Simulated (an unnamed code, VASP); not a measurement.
**HfHO2: VASP beside the unnamed code**

Contents of INCAR:

```
  PREC = Accurate
  ENCUT = 520
  EDIFF = 1E-6
  ISMEAR = 0
  SIGMA = 0.05
  LREAL = F
  LASPH = T
  NELM = 200
  ALGO = Normal
  ISIF = 2
  LWAVE = F
  LCHARG = F
  ISPIN = 2
  MAGMOM = 0 0 0 1
  LORBIT = 11
  LMAXMIX = 4
  LDIPOL = T
  IDIPOL = 3
  DIPOL = 0.5 0.5 0.282
  GGA = PE
  IVDW = 12
  NBANDS = 24
  GGA_COMPAT = F
  NELMDL = -8
```

File KPOINTS:

```
Automatic mesh
0
Gamma
  9 9 1
```

File POSCAR:

```
HfHO2
1.0
    3.2429183338      0.0000000000      0.0000000000
   -1.6214591669      2.8084496594      0.0000000000
    0.0000000000      0.0000000000     18.9470812416
Hf O H
1 2 1
Direct
    0.0000000000      0.0000000000      0.2624964002
    0.3333333333      0.6666666667      0.3138784896
    0.6666666667      0.3333333333      0.2111143109
    0.8888888889      0.1111111111      0.3392122069
```

Input for the unnamed code:

```yaml
crystal:
  lattice:
    - [3.2429183338, 0.0, 0.0]
    - [-1.6214591669, 2.8084496594, 0.0]
    - [0.0, 0.0, 18.9470812416]
  atoms:
    - { symbol: Hf, position: [0.0, 0.0, 0.2624964002] }
    - { symbol: O, position: [0.3333333333, 0.6666666667, 0.3138784896] }
    - { symbol: O, position: [0.6666666667, 0.3333333333, 0.2111143109] }
    - { symbol: H, position: [0.8888888889, 0.1111111111, 0.3392122069], spin: 1.0 }
basis:
  ecutwfc: 420
kpoints:
  mp_grid: { grid: [9, 9, 1] }
hamiltonian:
  xc: pbe
  pseudopotentials: { kind: paw, paw: { folder: soft_1 } }
  dispersion: d3bj
scf:
  occupations: { method: gaussian, width: 0.05 }
output:
  forces: true
  eigenvalues: true
  populations: true
magnetization:
  spin_polarized: true
efield:
  axis: 3
  dipole_correction: true
  ramp_width: 0.04
```

Alike in both runs: task single point; functional PBE; dispersion D3(BJ); k mesh 9 × 9 × 1; occupations gaussian, width 0.05 eV; collinear spin.

|  | VASP | unnamed code |
| --- | --- | --- |
| version | VASP 6.6.1 | unnamed code |
| potentials or method | VASP PAW PBE potentials, release 64 (Hf_pv, O, H) | scalar-relativistic, plane waves, PAW |
| plane-wave cutoff (eV) | 520 | 420 |
| valence electrons in the cell | 23 | 39 |

|  | VASP | unnamed code | unnamed code less VASP |
| --- | --- | --- | --- |
| gap on the k mesh at the Fermi level (eV) | none | none | - |
| rms of the force components (eV/Å) | 2.411 | 2.383 | -0.0277 |
| net moment per atom (μB) | 0.02 | 0.02 | 0.000 |

Atom by atom the forces differ by 0.082 eV/Å (rms over components). A gap of «none» marks a metal or a gap that the smearing closes. VASP's potentials hold 23 valence electrons a cell and the unnamed code's 39, so a difference there can come from the potentials and not from the codes. The unnamed code's warnings: seeded moment not kept.

Neither program's run includes spin-orbit coupling.

Time and hardware:

- unnamed code: 50 s of wall time on 1 thread of an Arm Neoverse V2, started by `dft run input.yaml --threads 1 --pin off --max-ram 3072MiB --backend cpu --events-out ev --progress --plain --runs-dir out`.

Each time is that of a single run on a shared host, so it is rough. A run may also have computed things that aren't shown. The unnamed code was a development build. These times show the scale of the cost.
